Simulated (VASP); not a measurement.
# BeH2 (P4/mmm) in VASP: further runs, part 2 of 2

VASP 6.6.1.

## (4) Single point, PBE

This run uses another cell than the first one, of 4.94 Å³/atom, 0.555 times its volume.

Input file INCAR:

```
SYSTEM = BeH2
PREC     = Accurate       ! precision mode
ENCUT    = 520            ! plane-wave cutoff, eV
EDIFF    = 1E-6           ! SCF threshold, eV
ISMEAR   = 0              ! smearing method
SIGMA    = 0.1            ! smearing width, eV
LREAL    = .False.        ! projectors in reciprocal space
LASPH    = .True.         ! aspherical terms in the spheres
NELM     = 100            ! most SCF steps
ALGO     = Normal         ! electronic algorithm
ISIF     = 2              ! what is computed and relaxed
LWAVE    = .False.        ! write WAVECAR
LCHARG   = .True.         ! write CHGCAR
GGA      = PE             ! functional
LELF     = .True.         ! ELF
LVHAR    = .True.       
NBANDS   = 9              ! bands
```

Input file KPOINTS:

```
regular mesh
0
Gamma
  8 8 6
  0 0 0
```

Input file POSCAR:

```
BeH2
1.0
    2.2357716000      0.0000000000      0.0000000000
    0.0000000000      2.2357716000      0.0000000000
    0.0000000000      0.0000000000      2.9676742600
Be H
1 2
Direct
    0.0000000000      0.0000000000      0.5000000000
    0.0000000000      0.5000000000      0.5000000000
    0.5000000000      0.0000000000      0.5000000000
```

Potentials or basis: VASP PAW PBE potentials, release 64 (Be, H).

Launch:

```sh
$ cat potpaw_PBE.64/Be/POTCAR potpaw_PBE.64/H/POTCAR > POTCAR
$ mpirun -np 1 vasp_std > vasp.out
```

OUTCAR:

```text
SYSTEM = BeH2
   PREC = Accurate
   ENCUT = 520
   EDIFF = 1E-6
   ISMEAR = 0
   LREAL = .False.
   LASPH = .True.
   NELM = 100
   ISIF = 2
   GGA = PE

 ion  position               nearest neighbor table
   1  0.000  0.000  0.500-   2 1.12   3 1.12   2 1.12   3 1.12
   2  0.000  0.500  0.500-   1 1.12   1 1.12
   3  0.500  0.000  0.500-   1 1.12   1 1.12

  LATTYP: Found a simple tetragonal cell.
 ALAT       =     2.2357716000
 C/A-ratio  =     1.3273602098

  Lattice vectors:

 A1 = (   2.2357716000,   0.0000000000,   0.0000000000)
 A2 = (   0.0000000000,   2.2357716000,   0.0000000000)
 A3 = (   0.0000000000,   0.0000000000,   2.9676742600)

Analysis of symmetry for initial positions (statically):
=====================================================================
 Subroutine PRICEL returns:
 Original cell was already a primitive cell.

 Routine SETGRP: Setting up the symmetry group for a
 simple tetragonal supercell.

 Subroutine GETGRP returns: Found 16 space group operations
 (whereof 16 operations were pure point group operations)
 out of a pool of 16 trial point group operations.

The static configuration has the point symmetry D_4h.

Analysis of symmetry for dynamics (positions and initial velocities):
=====================================================================
 Subroutine PRICEL returns:
 Original cell was already a primitive cell.

 Routine SETGRP: Setting up the symmetry group for a
 simple tetragonal supercell.

 Subroutine GETGRP returns: Found 16 space group operations
 (whereof 16 operations were pure point group operations)
 out of a pool of 16 trial point group operations.

The dynamic configuration has the point symmetry D_4h.

 Subroutine INISYM returns: Found 16 space group operations
 (whereof 16 operations are pure point group operations),
 and found     1 'primitive' translations

----------------------------------------------------------------------------------------

                                     Primitive cell

  volume of cell :      14.8344

  direct lattice vectors                    reciprocal lattice vectors
     2.235771600  0.000000000  0.000000000     0.447272879  0.000000000  0.000000000
     0.000000000  2.235771600  0.000000000     0.000000000  0.447272879  0.000000000
     0.000000000  0.000000000  2.967674260     0.000000000  0.000000000  0.336964206

  length of vectors
     2.235771600  2.235771600  2.967674260     0.447272879  0.447272879  0.336964206

  position of ions in fractional coordinates (direct lattice)
     0.000000000  0.000000000  0.500000000
     0.000000000  0.500000000  0.500000000
     0.500000000  0.000000000  0.500000000

  ion indices of the primitive-cell ions
   primitive index   ion index
                 1           1
                 2           2
                 3           3

----------------------------------------------------------------------------------------

 KPOINTS: regular mesh

Automatic generation of k-mesh.
 Grid dimensions read from file:
[... 24 lines left out ...]
  0.250000  0.000000  0.000000      4.000000
  0.375000  0.000000  0.000000      4.000000
  0.500000  0.000000  0.000000      2.000000
  0.125000  0.125000  0.000000      4.000000
[... 16 lines left out ...]
  0.375000  0.125000  0.166667     16.000000
  0.500000  0.125000  0.166667      8.000000
 [... further k-points ...]
   k-points           NKPTS =     60   k-points in BZ     NKDIM =     60   number of bands    NBANDS=      9
   number of dos      NEDOS =    301   number of ions     NIONS =      3
   total plane-waves  NPLWV =   7776
   dimension x,y,z NGX =    18 NGY =   18 NGZ =   24
   dimension x,y,z NGXF=    36 NGYF=   36 NGZF=   48
   ions per type =               1   2
   NGX,Y,Z   is equivalent  to a cutoff of  13.38, 13.38, 13.44 a.u.
   NGXF,Y,Z  is equivalent  to a cutoff of  26.77, 26.77, 26.89 a.u.
 SYSTEM =  BeH2
   PREC   = accura    normal or accurate (medium, high low for compatibility)
   ISTART =      0    job   : 0-new  1-cont  2-samecut
   ICHARG =      2    charge: 1-file 2-atom 10-const
   ISPIN  =      1    spin polarized calculation?
   LNONCOLLINEAR =      F non collinear calculations
   LSORBIT =      F    spin-orbit coupling
   LASPH  =      T    aspherical Exc in radial PAW
   ENCUT  =  520.0 eV  38.22 Ry    6.18 a.u.   4.16  4.16  5.52*2*pi/ulx,y,z
   NELM   =    100;   NELMIN=  2; NELMDL= -5     # of ELM steps
   EDIFF  = 0.1E-05   stopping-criterion for ELM
   LREAL  =      F    real-space projection
   EDIFFG = 0.1E-04   stopping-criterion for IOM
   NSW    =      0    number of steps for IOM
   IBRION =     -1    ionic relax: 0-MD 1-quasi-New 2-CG
   NFREE  =      0    steps in history (QN), initial steepest desc. (CG)
   ISIF   =      2    stress and relaxation
   ISYM   =      2    0-nonsym 1-usesym 2-fastsym
   POTIM  = 0.5000    time-step for ionic-motion
   TEBEG  =    0.0;   TEEND  =   0.0 temperature during run
   PSTRESS=    0.0 pullay stress
   NELECT =       4.0000    total number of electrons
   NUPDOWN=      -1.0000    fix difference up-down
   EMIN   =  10.00;   EMAX   =-10.00  energy-range for DOS
   EFERMI =   0.00;   METHOD = LEGACY
   ISMEAR =     0;   SIGMA  =   0.10  broadening in eV -4-tet -1-fermi 0-gaus
   EFERMI_NEDOS =   21; number of points for ismear=-14 and -15
   IALGO  =     38    algorithm
   IMIX   =      4    mixing-type and parameters
     AMIX     =   0.40;   BMIX     =  1.00
     AMIX_MAG =   1.60;   BMIX_MAG =  1.00
  volume/ion in A,a.u.               =       4.94        33.37
  Fermi-wavevector in a.u.,A,eV,Ry     =   1.057640  1.998649 15.219504  1.118602
  Thomas-Fermi vector in A             =   2.192920
   LORBIT       =      0    0 simple, 1 ext, 2 COOP (PROOUT), +10 PAW based schemes
   GGA     = PE    functional components
   LHFCALC =     F    Hartree Fock is set to
   AEXX    =    0.0000 exact exchange contribution
   IVDW    =     0    specifies the selected vdW correction
   LEPSILON=     F    determine dielectric tensor
   LRPA    =     F    only Hartree local field effects (RPA)
 non-spin polarized calculation
 Gauss-broadening in eV      SIGMA  =   0.10
  energy-cutoff  :      520.00
  volume of cell :       14.83
 maximum number of plane-waves:       420
 NGX is ok and might be reduce to    18
   NGX =  9   NGY =  9   NGZ = 11

 number of electron       4.0000001 magnetization

 Free energy of the ion-electron system (eV)
  ---------------------------------------------------
  ext. energy  EPLUGINS =         0.00000000
  ---------------------------------------------------
  free energy    TOTEN  =        -6.00297696 eV

  energy without entropy =       -6.00198238  energy(sigma->0) =       -6.00247967

 E-fermi :   2.9956     XC(G=0):  -9.4569

 val. band max:        2.9091972374   @ k =   0.2500   0.2500   0.5000
 cond. band min:       3.1506543196   @ k =   0.2500   0.0000   0.3333
 fundamental gap:      0.2414570821
 Fermi energy:         2.9955800146

 k-point     1 :       0.0000    0.0000    0.0000
  band No.  band energies     occupation
      1      -9.5848      2.00000
      2       6.8485      0.00000
      3       9.0920      0.00000
      4       9.3822      0.00000
      5      14.6442      0.00000
      6      14.6442      0.00000
      7      28.0604      0.00000
      8      34.9100      0.00000
      9      37.3017      0.00000
[... 265 lines left out ...]
 k-point    24 :       0.5000    0.1250    0.1667
  band No.  band energies     occupation
      1      -5.3930      2.00000
      2      -2.3808      2.00000
      3       9.2221      0.00000
      4      12.9751      0.00000
      5      15.8156      0.00000
      6      20.1553      0.00000
      7      21.0365      0.00000
      8      24.8433      0.00000
      9      31.0911      0.00000

 [... further k-points ...]

------------------------ aborting loop because EDIFF is reached ----------------------------------------

  FORCE on cell =-STRESS in cart. coord.  units (eV):
  Direction    XX          YY          ZZ          XY          YZ          ZX
  --------------------------------------------------------------------------------------
  -------------------------------------------------------------------------------------
  Total       13.9446930     13.9446930     -0.4021859      0.0000000      0.0000000      0.0000000
  in kB     1506.0813765   1506.0813765    -43.4376459      0.0000000      0.0000000      0.0000000
  external PRESSURE =     989.5750357 kB  Pullay stress =       0.0000000 kB

 VOLUME and BASIS-vectors are now :
 -----------------------------------------------------------------------------
  energy-cutoff  :      520.00
  volume of cell :       14.83
      direct lattice vectors                 reciprocal lattice vectors
     2.235771600  0.000000000  0.000000000     0.447272879  0.000000000  0.000000000
     0.000000000  2.235771600  0.000000000     0.000000000  0.447272879  0.000000000
     0.000000000  0.000000000  2.967674260     0.000000000  0.000000000  0.336964206

 POSITION                                       TOTAL-FORCE (eV/Angst)
 -----------------------------------------------------------------------------------
      0.00000      0.00000      1.48384         0.000000      0.000000      0.000000
      0.00000      1.11789      1.48384         0.000000      0.000000      0.000000
      1.11789      0.00000      1.48384         0.000000      0.000000      0.000000
 -----------------------------------------------------------------------------------
    total drift:                                0.000000      0.000000     -0.000000

  FREE ENERGIE OF THE ION-ELECTRON SYSTEM (eV)
  ---------------------------------------------------
  free  energy   TOTEN  =        -6.0029769575 eV

  energy  without entropy=       -6.0019823755  energy(sigma->0) =       -6.00247967
```

Wall time 12 s (1 thread of Intel Xeon Platinum 8175M at 2.50GHz (Skylake/Cascade Lake), shared host); peak memory 0.12 GiB.

What came out:

| Quantity | Value |
| --- | --- |
| Free energy | -6.0030 eV |
| Pressure | 99.0 GPa |
| Band gap on the k mesh | zero (band 2 reaches 6.85 eV, above the bottom of band 3 at 2.61 eV) |

Stress tensor (GPa, compression positive):
```
150.61   0.00   0.00
  0.00 150.61   0.00
  0.00   0.00  -4.34
```

Levels at points of the mesh, in eV from the Fermi level:
| k point | band 1 | band 2 | band 3 | band 4 | band 5 |
| --- | --- | --- | --- | --- | --- |
| (0.00, 0.00, 0.00) | -12.58 | 3.85 | 6.10 | 6.39 | 11.65 |
| (0.50, 0.00, 0.00) | -8.87 | -5.57 | 8.62 | 11.91 | 12.86 |
| (0.50, 0.50, 0.00) | -5.87 | -5.87 | 6.35 | 7.66 | 13.05 |
| (0.00, 0.00, 0.50) | -11.30 | -3.68 | 6.42 | 12.27 | 12.27 |
| (0.50, 0.00, 0.50) | -8.18 | -4.34 | 2.12 | 5.80 | 15.45 |
| (0.50, 0.50, 0.50) | -5.41 | -5.41 | 7.60 | 8.22 | 11.86 |

## (5) The runs side by side

```csv
task,cell,k mesh,cutoff (eV),gap on the mesh (eV),pressure (GPa)
single point,"a = 2.932, b = 2.932, c = 3.108 Å, 3 atoms",16 × 16 × 14,520,none,-0.1
relaxation of cell and atoms,"relaxed from a = 2.920, b = 2.920, c = 3.129 Å, 3 atoms",16 × 16 × 14,600,none,-0.1
single point,"a = 2.236, b = 2.236, c = 2.968 Å, 3 atoms",8 × 8 × 6,520,none,99.0
```

Alike in all rows: level PBE; potentials or basis VASP PAW PBE potentials, release 64 (Be, H); no spin polarisation; smearing gaussian 0.1 eV.

Absolute energies hang on the potentials; compare differences alone.
